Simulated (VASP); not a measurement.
A run of VASP 6.6.1 is set up as follows.

Contents of POSCAR:

```
Hf7SnO15
1.0
    0.0000000000      5.0697034800      5.1017273300
    5.2943205200      0.0000000000      5.1017273300
    5.2943205200      5.0697034800      0.0000000000
Hf Sn O
7 1 15
Direct
    0.2430928300      0.0068002500      0.0269998300
    0.2573728800      0.4832854000      0.9951181100
    0.7772166200      0.9738408200      0.4878031000
    0.2231895200      0.0255725500      0.5022542500
    0.7240669200      0.5098360700     -0.0018227200
    0.2543054800      0.4956118000      0.4694412500
    0.7549713000      1.0155488300      0.9638225200
    0.7331908800      0.4937546100      0.5498228600
    0.0274665500      0.3440238300      0.0488244200
    0.5572362700      0.8297753200      0.5040705600
    0.4073226200      0.4715062200      0.6579660200
    0.9060743500      0.9756647200      0.1615959500
    0.0922010300      0.3919188100      0.3520772800
    0.6276036900      0.8556988700      0.8920896100
    0.3431899900      0.6492946200      0.1117475300
    0.8407288900      0.1520337500      0.6133197700
    0.1286258400      0.8577888000      0.4088421400
    0.6271161900      0.3620666600      0.9030560200
    0.4014937800      0.0910428600      0.1431970300
    0.9004205700      0.5847919300      0.6470581000
    0.2254337100      0.1464513700      0.7086726400
    0.0682520200      0.7914634900      0.8509393400
    0.5867388000      0.2953139300      0.3384715600
```

File INCAR.step1:

```
SYSTEM = Hf7SnO15
PREC = Accurate
ENCUT = 520
EDIFF = 1E-5
ISMEAR = -1
SIGMA = 0.01
LREAL = .FALSE.
LASPH = .TRUE.
NELM = 120
ALGO = Normal
ISIF = 2
LWAVE = .TRUE.
LCHARG = .FALSE.
GGA = PE
NELECT = 172.0
NBANDS = 104
GGA_COMPAT = .FALSE.
```

The input INCAR.step2:

```
SYSTEM = Hf7SnO15
PREC = Accurate
ENCUT = 520
EDIFF = 1E-6
ISMEAR = -1
SIGMA = 0.01
LREAL = .FALSE.
LASPH = .TRUE.
NELM = 120
ALGO = Normal
ISIF = 2
LWAVE = .FALSE.
LCHARG = .FALSE.
GGA = PE
LHFCALC = .TRUE.
AEXX = 0.25
PRECFOCK = Fast
ISTART = 1
NELECT = 172.0
NBANDS = 104
GGA_COMPAT = .FALSE.
```

KPOINTS

```
regular mesh
0
G
  1 1 1
  0 0 0
```

Potentials or basis: VASP PAW PBE potentials, release 64 (Hf_pv, Sn_d, O).

The run is started by

```console
$ cat potpaw_PBE.64/Hf_pv/POTCAR potpaw_PBE.64/Sn_d/POTCAR potpaw_PBE.64/O/POTCAR > POTCAR
$ cp INCAR.step1 INCAR
$ mpirun -np 1 vasp_gam > vasp.out
$ cp INCAR.step2 INCAR
$ mpirun -np 1 vasp_gam > vasp.out
```

What does it give for the largest force?

0.533 eV/Å.

Forces on the atoms (eV/Å):
```
Hf   0.053 -0.033 -0.219
Hf  -0.039 -0.075 -0.097
Hf  -0.223 -0.074  0.111
Hf   0.048  0.000 -0.113
Hf  -0.271 -0.165 -0.180
Hf  -0.038  0.037 -0.126
Hf  -0.072 -0.144  0.202
Sn   0.274  0.408 -0.205
O   -0.031 -0.130  0.084
O   -0.145  0.045 -0.052
O    0.028 -0.041  0.106
O    0.088 -0.050  0.046
O    0.019  0.009  0.047
O   -0.004  0.154 -0.009
O    0.048  0.110  0.035
O    0.140  0.094  0.066
O    0.028 -0.126  0.094
O   -0.004  0.003  0.085
O   -0.013 -0.110  0.004
O    0.037 -0.087 -0.003
O   -0.052  0.048  0.034
O    0.078  0.117 -0.002
O    0.049  0.011  0.093
```

Caveat: the k points lie up to 1.06 Å⁻¹ apart, too coarse for converged energies, forces and pressures; the cell carries a net charge on a neutralising background, which shifts energy and pressure; the PAW data sets were made with another functional, which shifts forces and pressure a little.

Run time: the PBE0 single point behind this (23 atoms in its input) needed 5.4 min on one MPI rank of Intel Xeon 8259CL. The host was shared, so the time is rough.
